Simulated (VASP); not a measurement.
# NbAs (I4_1md) in VASP: notebook, part 3 of 3

VASP 6.6.1.

### Step 6. Relaxation of cell and atoms, PBEsol

This run uses another cell than the first one, of 17.39 Å³/atom, 1.030 times its volume.

Contents of INCAR:

```
PREC     = Accurate       # precision mode
ENCUT    = 600            # plane-wave cutoff, eV
EDIFF    = 1E-6           # SCF threshold, eV
ISMEAR   = -1             # smearing method
SIGMA    = 0.1            # smearing width, eV
LREAL    = False          # projectors in reciprocal space
LASPH    = True           # aspherical terms in the spheres
NELM     = 60             # most SCF steps
ALGO     = Normal         # electronic algorithm
ISIF     = 3              # what is computed and relaxed
LWAVE    = False          # write WAVECAR
LCHARG   = False          # write CHGCAR
GGA      = PS             # functional
IBRION   = 2              # ionic algorithm
NSW      = 80             # ionic steps
EDIFFG   = -0.01          # ionic threshold
```

Contents of KPOINTS:

```
regular mesh
0
Gamma
  9 9 9
```

Contents of POSCAR:

```
NbAs
1.0
   -1.7258500000      1.7258500000      5.8400000000
    1.7258500000     -1.7258500000      5.8400000000
    1.7258500000      1.7258500000     -5.8400000000
Nb As
2 2
Direct
    0.0000000000      0.0000000000      0.0000000000
    0.7500000000      0.2500000000      0.5000000000
    0.4160000000      0.4160000000      0.0000000000
    0.1660000000      0.6660000000      0.5000000000
```

Potentials or basis: VASP PAW PBE potentials, release 64 (Nb_sv, As).

Run with:

```
> cat potpaw_PBE.64/Nb_sv/POTCAR potpaw_PBE.64/As/POTCAR > POTCAR
> mpirun -np 1 vasp_std > vasp.out
```

OUTCAR:

```text
PREC = Accurate
   ENCUT = 600
   EDIFF = 1E-6
   ISMEAR = -1
   LREAL = False
   LASPH = True
   NELM = 60
   ISIF = 3
   GGA = PS
   IBRION = 2
   NSW = 80
   EDIFFG = -0.01

 ion  position               nearest neighbor table
   1  0.000  0.000  0.000-   4 2.60   4 2.60   3 2.63   3 2.63   3 2.63   3 2.63
   2  0.750  0.250  0.500-   3 2.60   3 2.60   4 2.63   4 2.63   4 2.63   4 2.63
   3  0.416  0.416  0.000-   2 2.60   2 2.60   1 2.63   1 2.63   1 2.63   1 2.63
   4  0.166  0.666  0.500-   1 2.60   1 2.60   2 2.63   2 2.63   2 2.63   2 2.63

  LATTYP: Found a body centered tetragonal cell.
 ALAT       =     3.4517000000
 C/A-ratio  =     3.3838398470

  Lattice vectors:

 A1 = (  -1.7258500000,   1.7258500000,   5.8400000000)
 A2 = (   1.7258500000,  -1.7258500000,   5.8400000000)
 A3 = (   1.7258500000,   1.7258500000,  -5.8400000000)

Analysis of symmetry for initial positions (statically):
=====================================================================
 Subroutine PRICEL returns:
 Original cell was already a primitive cell.

 Routine SETGRP: Setting up the symmetry group for a
 body centered tetragonal supercell.

 Subroutine GETGRP returns: Found  8 space group operations
 (whereof  4 operations were pure point group operations)
 out of a pool of 16 trial point group operations.

The static configuration has the point symmetry C_2v.
 The point group associated with its full space group is C_4v.

Analysis of symmetry for dynamics (positions and initial velocities):
=====================================================================
 Subroutine PRICEL returns:
 Original cell was already a primitive cell.

 Routine SETGRP: Setting up the symmetry group for a
 body centered tetragonal supercell.

 Subroutine GETGRP returns: Found  8 space group operations
 (whereof  4 operations were pure point group operations)
 out of a pool of 16 trial point group operations.

The dynamic configuration has the point symmetry C_2v.
 The point group associated with its full space group is C_4v.

 Subroutine INISYM returns: Found  8 space group operations
[... 130 lines left out ...]
   LEPSILON=     F    determine dielectric tensor
   LRPA    =     F    only Hartree local field effects (RPA)
 conjugate gradient relaxation of ions
 non-spin polarized calculation
  energy-cutoff  :      600.00
  volume of cell :       69.58
 maximum number of plane-waves:      2338
 NGX is ok and might be reduce to    54
   NGX = 25   NGY = 25   NGZ = 25

--------------------------------------- Ionic step        1  -------------------------------------------

 number of electron      36.0000000 magnetization

 Free energy of the ion-electron system (eV)
  ---------------------------------------------------
  ext. energy  EPLUGINS =         0.00000000
  ---------------------------------------------------
  free energy    TOTEN  =       -35.11666412 eV

  energy without entropy =      -35.08379942  energy(sigma->0) =      -35.10023177

------------------------ aborting loop because EDIFF is reached ----------------------------------------

  FORCE on cell =-STRESS in cart. coord.  units (eV):
  Direction    XX          YY          ZZ          XY          YZ          ZX
  --------------------------------------------------------------------------------------
  -------------------------------------------------------------------------------------
  Total       -1.0755503     -1.0755503     -0.6192514      0.0000000      0.0000000      0.0000000
  in kB      -24.7663719    -24.7663719    -14.2593144      0.0000000      0.0000000      0.0000000
  external PRESSURE =     -21.2640194 kB  Pullay stress =       0.0000000 kB
[... 291 lines left out ...]
--------------------------------------- Ionic step        9  -------------------------------------------

 number of electron      36.0000000 magnetization

 Free energy of the ion-electron system (eV)
  ---------------------------------------------------
  ext. energy  EPLUGINS =         0.00000000
  ---------------------------------------------------
  free energy    TOTEN  =       -35.13050083 eV

  energy without entropy =      -35.09833740  energy(sigma->0) =      -35.11441911

 E-fermi :   9.6625     XC(G=0): -12.0281

 val. band max:        9.6251539826   @ k =  -0.1111  -0.4444   0.1111
 cond. band min:       9.7177538437   @ k =  -0.3333   0.4444   0.3333
 fundamental gap:      0.0925998611
 Fermi energy:         9.6624527230

 k-point     1 :       0.0000    0.0000    0.0000
  band No.  band energies     occupation
      1     -45.3109      2.00000
      2     -45.2797      2.00000
      3     -21.5698      2.00000
      4     -21.4539      2.00000
      5     -21.4539      2.00000
      6     -21.2979      2.00000
[... 589 lines left out ...]
     21      12.4115      0.00000
     22      12.4251      0.00000

 [... further k-points ...]

------------------------ aborting loop because EDIFF is reached ----------------------------------------

  FORCE on cell =-STRESS in cart. coord.  units (eV):
  Direction    XX          YY          ZZ          XY          YZ          ZX
  --------------------------------------------------------------------------------------
  -------------------------------------------------------------------------------------
  Total       -0.0012575     -0.0012575      0.0073409      0.0000000      0.0000000      0.0000000
  in kB       -0.0293416     -0.0293416      0.1712838      0.0000000      0.0000000      0.0000000
  external PRESSURE =       0.0375336 kB  Pullay stress =       0.0000000 kB
[... 19 lines left out ...]
  FREE ENERGIE OF THE ION-ELECTRON SYSTEM (eV)
  ---------------------------------------------------
  free  energy   TOTEN  =       -35.1305008277 eV

  energy  without entropy=      -35.0983374016  energy(sigma->0) =      -35.11441911

 reached required accuracy - stopping structural energy minimisation
```

CONTCAR:

```text
NbAs
   1.00000000000000
    -1.7204702547809001    1.7204702547809001    5.7995121194541577
     1.7204702547809001   -1.7204702547809001    5.7995121194541577
     1.7204702547809001    1.7204702547809001   -5.7995121194541577
  Nb              As
     2     2
Direct
     0.9987244547758352    0.9987244547758352    0.0000000000000000
     0.7487244547758352    0.2487244547758352    0.5000000000000000
     0.4172755452241617    0.4172755452241617    0.0000000000000000
     0.1672755452241616    0.6672755452241617    0.5000000000000000

  0.00000000E+00  0.00000000E+00  0.00000000E+00
  0.00000000E+00  0.00000000E+00  0.00000000E+00
  0.00000000E+00  0.00000000E+00  0.00000000E+00
  0.00000000E+00  0.00000000E+00  0.00000000E+00
```

Run time: 39 min. Hardware: 1 thread of Intel Xeon Platinum 8375C at 2.90GHz (Ice Lake), shared host; peak memory 0.48 GiB.

Results:

```
Free energy                            : -35.1305 eV
Relaxed volume                         : 17.17 Å³/atom
Relaxed cell                           : a = 6.289 Å, b = 6.289 Å, c = 6.289 Å, α = 148.25°, β = 148.25°, γ = 45.52°
Space group after relaxing (to 0.05 Å) : I4_1md (No. 109)
Energy gained by relaxing              : 3.5 meV/atom
Ionic steps                            : 9
Pressure after relaxing                : 0.0 GPa
Largest force after relaxing           : 0.005 eV/Å
```

Forces in eV/Å, atoms in the order of the input:
```
Nb   0.000  0.000  0.005
Nb   0.000  0.000  0.005
As   0.000  0.000 -0.005
As   0.000  0.000 -0.005
```

The path:
```
step  energy change (eV)  largest force (eV/Å)  pressure (GPa)  volume (Å³)
   1              0.0000                0.2853           -2.13        69.58
   2              0.0059                0.0414            4.04        67.28
   3             -0.0110                0.1458            0.51        68.54
   4             -0.0132                0.0235           -0.18        68.78
   5             -0.0132                0.0005           -0.14        68.75
   6             -0.0138                0.0070            0.07        68.66
   7             -0.0138                0.0101            0.14        68.61
   8             -0.0138                0.0017           -0.19        68.74
   9             -0.0138                0.0051            0.00        68.67
```

Final structure:
```
Nb As
1.0
    -1.72047    1.72047    5.79951
     1.72047   -1.72047    5.79951
     1.72047    1.72047   -5.79951
Nb As
2 2
Cartesian
  0.0000 0.0000 11.5842
  0.0000 1.7205 2.8850
  0.0000 0.0000 4.8400
  1.7205 0.0000 1.9402
```

Levels at points of the mesh, in eV from the Fermi level:
| k point | band 14 | band 15 | band 16 | band 17 | band 18 | band 19 | band 20 | band 21 | band 22 |
| --- | --- | --- | --- | --- | --- | --- | --- | --- | --- |
| (0.00, 0.00, 0.00) | -2.21 | -2.09 | -1.70 | -1.37 | -1.37 | 0.71 | 1.31 | 2.52 | 3.05 |

Caveat: the PAW data sets were made with another functional, which shifts forces and pressure a little.

### Step 7. Overview

```tsv
task	level	cell	k mesh	cutoff (eV)	gap on the mesh (eV)	pressure (GPa)	relaxed volume (Å³/atom)	largest force (eV/Å)
single point	r2SCAN	a = 6.288 Å, angles 148.5, 148.5, 45.1°, 4 atoms	11 × 11 × 11	520	none	7.7	-	-
single point	r2SCAN	a = 6.331 Å, angles 148.5, 148.5, 45.1°, 4 atoms	11 × 11 × 11	520	none	3.6	-	0.01
single point	r2SCAN	a = 6.374 Å, angles 148.5, 148.5, 45.1°, 4 atoms	11 × 11 × 11	520	none	0.0	-	-
relaxation of cell and atoms	PBE	relaxed from a = 6.330 Å, angles 148.4, 148.4, 45.4°, 4 atoms	9 × 9 × 9	600	-	0.0	17.73	-
relaxation of cell and atoms	PBEsol	relaxed from a = 6.330 Å, angles 148.4, 148.4, 45.4°, 4 atoms	9 × 9 × 9	600	-	0.0	17.17	0.01
```

Alike in all rows: potentials or basis VASP PAW PBE potentials, release 64 (Nb_sv, As); no spin polarisation; smearing fermi-dirac 0.1 eV.

Caveats: the PAW data sets were made with another functional, which shifts forces and pressure a little (some runs).

Absolute energies hang on the potentials; compare differences alone.
